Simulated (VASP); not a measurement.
# Sr (P6_3/mmc) in VASP: single point with PBEsol

Aim: the single point of Sr with PBEsol.

Program: VASP 6.6.1. These are calculated values, not measurements. Logs are shortened: lines on timing, memory, paths and dates and some standing lists are left out, and cuts for length are marked.

## 1. The cell of the first run

The structure is hexagonal, space group P6_3/mmc (No. 194). The conventional cell has a = 4.190 Å, b = 4.190 Å, c = 13.712 Å, α = 90.00°, β = 90.00°, γ = 120.00°. Within 5.5 Å of Sr (site symmetry -3m) lie 12 Sr at 4.19 to 4.20 Å. Within 5.5 Å of Sr (site symmetry -6m2) lie 12 Sr at 4.19 to 4.20 Å.

This isn't the form of Sr at room conditions, which is fcc.

## 2. Single point, PBEsol

Input file INCAR:

```
PREC = Accurate
ENCUT = 520
EDIFF = 1E-7
ISMEAR = 0
SIGMA = 0.1
LREAL = False
LASPH = True
NELM = 80
ALGO = Fast
ISIF = 2
LWAVE = False
LCHARG = False
GGA = PS
NBANDS = 28
```

Input file KPOINTS:

```
regular mesh
0
Gamma
  12 12 4
```

Input file POSCAR:

```
Sr
1.0
    4.1899045477      0.0000000000      0.0000000000
   -2.0949522738      3.6285637777      0.0000000000
    0.0000000000      0.0000000000     13.7123767664
Sr
4
Direct
    0.0000000000      0.0000000000      0.0000000000
    0.3333333333      0.6666666667      0.2500000000
    0.0000000000      0.0000000000      0.5000000000
    0.6666666667      0.3333333333      0.7500000000
```

Potentials or basis: VASP PAW PBE potentials, release 64 (Sr_sv).

Run with:

```sh
> cat potpaw_PBE.64/Sr_sv/POTCAR > POTCAR
> mpirun -np 1 vasp_std > vasp.out
```

OUTCAR:

```text
PREC = Accurate
   ENCUT = 520
   EDIFF = 1E-7
   ISMEAR = 0
   LREAL = False
   LASPH = True
   NELM = 80
   ISIF = 2
   GGA = PS

 ion  position               nearest neighbor table
   1  0.000  0.000  0.000-   2 4.20   4 4.20   2 4.20   4 4.20   4 4.20   2 4.20
   2  0.333  0.667  0.250-   1 4.20   3 4.20   1 4.20   3 4.20   1 4.20   3 4.20
   3  0.000  0.000  0.500-   2 4.20   4 4.20   2 4.20   4 4.20   4 4.20   2 4.20
   4  0.667  0.333  0.750-   1 4.20   3 4.20   1 4.20   3 4.20   1 4.20   3 4.20

  LATTYP: Found a hexagonal cell.
 ALAT       =     4.1899045477
 C/A-ratio  =     3.2727181754

  Lattice vectors:

 A1 = (   4.1899045477,   0.0000000000,   0.0000000000)
 A2 = (  -2.0949522738,   3.6285637777,   0.0000000000)
 A3 = (   0.0000000000,   0.0000000000,  13.7123767664)

Analysis of symmetry for initial positions (statically):
=====================================================================
 Subroutine PRICEL returns:
 Original cell was already a primitive cell.

 Routine SETGRP: Setting up the symmetry group for a
 hexagonal supercell.

 Subroutine GETGRP returns: Found 24 space group operations
 (whereof 12 operations were pure point group operations)
 out of a pool of 24 trial point group operations.

The static configuration has the point symmetry D_3d.
 The point group associated with its full space group is D_6h.

Analysis of symmetry for dynamics (positions and initial velocities):
=====================================================================
 Subroutine PRICEL returns:
 Original cell was already a primitive cell.

 Routine SETGRP: Setting up the symmetry group for a
 hexagonal supercell.

 Subroutine GETGRP returns: Found 24 space group operations
 (whereof 12 operations were pure point group operations)
 out of a pool of 24 trial point group operations.

The dynamic configuration has the point symmetry D_3d.
 The point group associated with its full space group is D_6h.

 Subroutine INISYM returns: Found 24 space group operations
 (whereof 12 operations are pure point group operations),
 and found     1 'primitive' translations

----------------------------------------------------------------------------------------

                                     Primitive cell

  volume of cell :     208.4739

  direct lattice vectors                    reciprocal lattice vectors
     4.189904548  0.000000000  0.000000000     0.238668922  0.137795566  0.000000000
    -2.094952274  3.628563778  0.000000000     0.000000000  0.275591132  0.000000000
     0.000000000  0.000000000 13.712376766     0.000000000  0.000000000  0.072926818

  length of vectors
     4.189904548  4.189904548 13.712376766     0.275591132  0.275591132  0.072926818

  position of ions in fractional coordinates (direct lattice)
     0.000000000  0.000000000  0.000000000
     0.333333333  0.666666667  0.250000000
     0.000000000  0.000000000  0.500000000
     0.666666667  0.333333333  0.750000000

  ion indices of the primitive-cell ions
   primitive index   ion index
                 1           1
                 2           2
                 3           3
                 4           4

----------------------------------------------------------------------------------------

 KPOINTS: regular mesh

Automatic generation of k-mesh.
 Grid dimensions read from file:
 generate k-points for:   12   12    4

 Generating k-lattice:

  Cartesian coordinates                     Fractional coordinates (reciprocal lattice)
     0.019889077  0.011482964  0.000000000     0.083333333  0.000000000  0.000000000
     0.000000000  0.022965928  0.000000000     0.000000000  0.083333333  0.000000000
     0.000000000  0.000000000  0.018231704     0.000000000  0.000000000  0.250000000

  Length of vectors
     0.022965928  0.022965928  0.018231704

  Shift w.r.t. Gamma in fractional coordinates (k-lattice)
     0.000000000  0.000000000  0.000000000

 Subroutine IBZKPT returns following result:
 ===========================================

 Found     57 irreducible k-points:

 Following reciprocal coordinates:
            Coordinates               Weight
  0.000000  0.000000  0.000000      1.000000
  0.083333  0.000000  0.000000      6.000000
  0.166667 -0.000000  0.000000      6.000000
  0.250000  0.000000  0.000000      6.000000
  0.333333 -0.000000  0.000000      6.000000
  0.416667  0.000000  0.000000      6.000000
[... 16 lines left out ...]
  0.250000  0.000000  0.250000     12.000000
  0.333333 -0.000000  0.250000     12.000000
 [... further k-points ...]
   k-points           NKPTS =     57   k-points in BZ     NKDIM =     57   number of bands    NBANDS=     28
   number of dos      NEDOS =    301   number of ions     NIONS =      4
   total plane-waves  NPLWV = 110592
   dimension x,y,z NGX =    32 NGY =   32 NGZ =  108
   dimension x,y,z NGXF=    64 NGYF=   64 NGZF=  216
   ions per type =               4
   NGX,Y,Z   is equivalent  to a cutoff of  12.70, 12.70, 13.09 a.u.
   NGXF,Y,Z  is equivalent  to a cutoff of  25.39, 25.39, 26.19 a.u.
 SYSTEM =  unknown system
   PREC   = accura    normal or accurate (medium, high low for compatibility)
   ISTART =      0    job   : 0-new  1-cont  2-samecut
   ICHARG =      2    charge: 1-file 2-atom 10-const
   ISPIN  =      1    spin polarized calculation?
   LNONCOLLINEAR =      F non collinear calculations
   LSORBIT =      F    spin-orbit coupling
   LASPH  =      T    aspherical Exc in radial PAW
   ENCUT  =  520.0 eV  38.22 Ry    6.18 a.u.   7.79  7.79 25.50*2*pi/ulx,y,z
   NELM   =     80;   NELMIN=  2; NELMDL= -5     # of ELM steps
   EDIFF  = 0.1E-06   stopping-criterion for ELM
   LREAL  =      F    real-space projection
   EDIFFG = 0.1E-05   stopping-criterion for IOM
   NSW    =      0    number of steps for IOM
   IBRION =     -1    ionic relax: 0-MD 1-quasi-New 2-CG
   NFREE  =      0    steps in history (QN), initial steepest desc. (CG)
   ISIF   =      2    stress and relaxation
   ISYM   =      2    0-nonsym 1-usesym 2-fastsym
   POTIM  = 0.5000    time-step for ionic-motion
   TEBEG  =    0.0;   TEEND  =   0.0 temperature during run
   PSTRESS=    0.0 pullay stress
   NELECT =      40.0000    total number of electrons
   NUPDOWN=      -1.0000    fix difference up-down
   EMIN   =  10.00;   EMAX   =-10.00  energy-range for DOS
   EFERMI =   0.00;   METHOD = LEGACY
   ISMEAR =     0;   SIGMA  =   0.10  broadening in eV -4-tet -1-fermi 0-gaus
   EFERMI_NEDOS =   21; number of points for ismear=-14 and -15
   IALGO  =     68    algorithm
   IMIX   =      4    mixing-type and parameters
     AMIX     =   0.40;   BMIX     =  1.00
     AMIX_MAG =   1.60;   BMIX_MAG =  1.00
  volume/ion in A,a.u.               =      52.12       351.71
  Fermi-wavevector in a.u.,A,eV,Ry     =   0.944230  1.784335 12.130540  0.891570
  Thomas-Fermi vector in A             =   2.072014
   LORBIT       =      0    0 simple, 1 ext, 2 COOP (PROOUT), +10 PAW based schemes
   GGA     = PS    functional components
   LHFCALC =     F    Hartree Fock is set to
   AEXX    =    0.0000 exact exchange contribution
   IVDW    =     0    specifies the selected vdW correction
   LEPSILON=     F    determine dielectric tensor
   LRPA    =     F    only Hartree local field effects (RPA)
 non-spin polarized calculation
 RMM-DIIS sequential band-by-band and
 Gauss-broadening in eV      SIGMA  =   0.10
  energy-cutoff  :      520.00
  volume of cell :      208.47
 maximum number of plane-waves:      5640
 NGX is ok and might be reduce to    32
   NGX = 15   NGY = 15   NGZ = 51

 number of electron      40.0000000 magnetization

 Free energy of the ion-electron system (eV)
  ---------------------------------------------------
  ext. energy  EPLUGINS =         0.00000000
  ---------------------------------------------------
  free energy    TOTEN  =        -7.36141197 eV

  energy without entropy =       -7.33816251  energy(sigma->0) =       -7.34978724

 E-fermi :   1.7055     XC(G=0):  -7.5999

 val. band max:        1.7029599712   @ k =   0.2500   0.0833   0.0000
 cond. band min:       1.7061921609   @ k =   0.2500   0.2500   0.2500
 fundamental gap:      0.0032321897
 Fermi energy:         1.7054749080

 k-point     1 :       0.0000    0.0000    0.0000
  band No.  band energies     occupation
      1     -34.7491      2.00000
      2     -34.7410      2.00000
      3     -34.7391      2.00000
      4     -34.7310      2.00000
      5     -16.8787      2.00000
      6     -16.7632      2.00000
[... 20 lines left out ...]
     27       4.0103      0.00000
     28       4.0546      0.00000

 k-point     2 :       0.0833    0.0000    0.0000
  band No.  band energies     occupation
      1     -34.7480      2.00000
      2     -34.7402      2.00000
      3     -34.7383      2.00000
      4     -34.7304      2.00000
      5     -16.8734      2.00000
      6     -16.7646      2.00000
[... 20 lines left out ...]
     27       4.0213      0.00000
     28       4.1152      0.00000

 k-point     3 :       0.1667   -0.0000    0.0000
  band No.  band energies     occupation
      1     -34.7450      2.00000
      2     -34.7380      2.00000
      3     -34.7360      2.00000
      4     -34.7290      2.00000
      5     -16.8582      2.00000
      6     -16.7725      2.00000
[... 20 lines left out ...]
     27       4.0683      0.00000
     28       4.2626      0.00000

 k-point     4 :       0.2500    0.0000    0.0000
  band No.  band energies     occupation
      1     -34.7407      2.00000
      2     -34.7349      2.00000
      3     -34.7330      2.00000
      4     -34.7272      2.00000
      5     -16.8368      2.00000
      6     -16.7967      2.00000
[... 578 lines left out ...]
     27       4.0511      0.00000
     28       4.2609      0.00000

 k-point    23 :       0.2500    0.0000    0.2500
  band No.  band energies     occupation
      1     -34.7402      2.00000
      2     -34.7367      2.00000
      3     -34.7312      2.00000
      4     -34.7277      2.00000
      5     -16.8339      2.00000
      6     -16.8117      2.00000
[... 20 lines left out ...]
     27       3.8305      0.00000
     28       3.9542      0.00000

 k-point    24 :       0.3333   -0.0000    0.2500
  band No.  band energies     occupation
      1     -34.7358      2.00000
      2     -34.7331      2.00000
      3     -34.7287      2.00000
      4     -34.7260      2.00000
      5     -16.8400      2.00000
      6     -16.8249      2.00000
[... 20 lines left out ...]
     27       3.5222      0.00000
     28       3.7579      0.00000

 [... further k-points ...]

------------------------ aborting loop because EDIFF is reached ----------------------------------------

  FORCE on cell =-STRESS in cart. coord.  units (eV):
  Direction    XX          YY          ZZ          XY          YZ          ZX
  --------------------------------------------------------------------------------------
  -------------------------------------------------------------------------------------
  Total        0.0146486      0.0146486      0.0199562      0.0000000     -0.0000000      0.0000000
  in kB        0.1125786      0.1125786      0.1533686      0.0000000     -0.0000000      0.0000000
  external PRESSURE =       0.1261753 kB  Pullay stress =       0.0000000 kB

 VOLUME and BASIS-vectors are now :
 -----------------------------------------------------------------------------
  energy-cutoff  :      520.00
  volume of cell :      208.47
      direct lattice vectors                 reciprocal lattice vectors
     4.189904548  0.000000000  0.000000000     0.238668922  0.137795566  0.000000000
    -2.094952274  3.628563778  0.000000000     0.000000000  0.275591132  0.000000000
     0.000000000  0.000000000 13.712376766     0.000000000  0.000000000  0.072926818

 POSITION                                       TOTAL-FORCE (eV/Angst)
 -----------------------------------------------------------------------------------
      0.00000      0.00000      0.00000         0.000000     -0.000000      0.000000
     -0.00000      2.41904      3.42809        -0.000000      0.000000      0.000000
      0.00000      0.00000      6.85619         0.000000     -0.000000      0.000000
      2.09495      1.20952     10.28428         0.000000      0.000000     -0.000000
 -----------------------------------------------------------------------------------
    total drift:                               -0.000000      0.000000      0.000000

  FREE ENERGIE OF THE ION-ELECTRON SYSTEM (eV)
  ---------------------------------------------------
  free  energy   TOTEN  =        -7.3614119673 eV

  energy  without entropy=       -7.3381625052  energy(sigma->0) =       -7.34978724
```

Wall time 5.3 min (1 thread of Intel Xeon 6975P-C (Granite Rapids), shared host); peak memory 0.47 GiB.

What came out:

```
Free energy            : -7.3614 eV
Pressure               : 0.0 GPa
Band gap on the k mesh : zero (bands 20 and 21 overlap by 0.18 eV)
```

Levels at points of the mesh, in eV from the Fermi level:
```tsv
k point	band 17	band 18	band 19	band 20	band 21	band 22	band 23	band 24
(0.00, 0.00, 0.00)	-3.77	-2.78	-2.78	-1.20	0.11	1.24	1.26	2.22
(0.50, 0.00, 0.00)	-1.18	-0.89	-0.78	-0.63	0.07	0.23	0.28	0.28
(0.00, 0.00, 0.50)	-3.51	-3.51	-1.82	-1.82	0.54	0.54	1.98	1.98
(0.50, 0.00, 0.50)	-1.06	-1.06	-0.69	-0.69	0.13	0.13	0.32	0.32
```

Caveat: the PAW data sets were made with another functional, which shifts forces and pressure a little.
